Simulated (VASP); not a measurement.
Wanted: the native input for a VASP 6.6.1 run.

```yaml
Task: single point
Functional: r2SCAN
Potentials_or_basis: VASP PAW PBE potentials, release 64 (Pb_d, S)
Cutoff: 550 eV
k_mesh: 2 × 2 × 2
Occupations: gaussian, width 0.01 eV
Spin: no spin polarisation
Dipole_correction: no
Further_INCAR_settings: ALGO = Normal; EDIFF = 1e-06; NBANDS = 17
```

PbS:

```xyz
2
Lattice="0.0000 3.3010 3.3010 3.3010 0.0000 3.3010 3.3010 3.3010 0.0000" Properties=species:S:1:pos:R:3 pbc="T T T"
Pb    0.0000    0.0000    0.0000
S     1.6505    1.6505    1.6505
```

These files were run (other wordings do the same):

POSCAR

```
PbS
1.0
    0.0000000000      3.3009775035      3.3009775035
    3.3009775035      0.0000000000      3.3009775035
    3.3009775035      3.3009775035      0.0000000000
Pb S
1 1
Direct
    0.0000000000      0.0000000000      0.0000000000
    0.2500000000      0.2500000000      0.2500000000
```

INCAR.step1

```
PREC = Accurate
ENCUT = 550
ISMEAR = 0
SIGMA = 0.01
LREAL = False
LASPH = True
NELM = 120
NBANDS = 17
GGA = PE
ALGO = Normal
EDIFF = 1E-5
LWAVE = True
LCHARG = False
GGA_COMPAT = False
```

INCAR.step2

```
PREC = Accurate
ENCUT = 550
EDIFF = 1E-6
ISMEAR = 0
SIGMA = 0.01
LREAL = False
LASPH = True
NELM = 120
ALGO = Normal
ISIF = 2
LWAVE = False
LCHARG = True
METAGGA = R2SCAN
LMIXTAU = True
LELF = True
LVHAR = True
NBANDS = 17
ISTART = 1
GGA_COMPAT = False
```

KPOINTS

```
regular mesh
0
Gamma
  2 2 2
```

Potentials or basis: VASP PAW PBE potentials, release 64 (Pb_d, S).

The run is started by

```sh
$ cat potpaw_PBE.64/Pb_d/POTCAR potpaw_PBE.64/S/POTCAR > POTCAR
$ cp INCAR.step1 INCAR
$ mpirun -np 1 vasp_std > vasp.out
$ cp INCAR.step2 INCAR
$ mpirun -np 1 vasp_std > vasp.out
```

It gave:

- Pressure: -1.1 GPa
- Band gap on the k mesh: 1.47 eV

Caveat: the k points lie up to 0.82 Å⁻¹ apart, too coarse for converged energies, forces and pressures; the structure was generated, so it needn't be the stable form of PbS; the PAW data sets were made with another functional, which shifts forces and pressure a little; spin-orbit coupling is left out, which moves the levels of the heavy elements.

Wall time 24 s on 1 thread of Intel(R) Xeon(R) Platinum 8375C CPU @ 2.90GHz (Ice Lake) (shared host), peak memory 0.21 GiB.
